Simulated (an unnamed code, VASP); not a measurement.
**Re in VASP and in the unnamed code**

```xyz
1
Lattice="2.5621 0.0000 0.0000 0.0000 2.5621 0.0000 0.0000 0.0000 2.5621" Properties=species:S:1:pos:R:3 pbc="T T T"
Re    0.0000    0.0000    0.0000
```

Alike in both runs: functional r2SCAN; k mesh 22 × 22 × 22; occupations gaussian, width 0.1 eV; no spin polarisation.

The unnamed code relaxed the structure, and its values are those at the end. VASP's run is a single point on that final structure, the one shown.

|  | VASP | unnamed code |
| --- | --- | --- |
| version | VASP 6.6.1 | unnamed code |
| potentials or method | VASP PAW PBE potentials, release 64 (Re) | scalar-relativistic, plane waves, PAW |
| plane-wave cutoff (eV) | 520 | 500 |
| valence electrons in the cell | 7 | 15 |

|  | VASP | unnamed code | unnamed code less VASP |
| --- | --- | --- | --- |
| gap on the k mesh at the Fermi level (eV) | none | none | - |
| pressure (GPa) | -0.8 | 0.0 | +0.85 |

VASP's potentials were made for PBE, not for r2SCAN. A gap of «none» marks a metal or a gap that the smearing closes. VASP's potentials hold 7 valence electrons a cell and the unnamed code's 15, so a difference there can come from the potentials and not from the codes.

Neither program's run includes spin-orbit coupling.
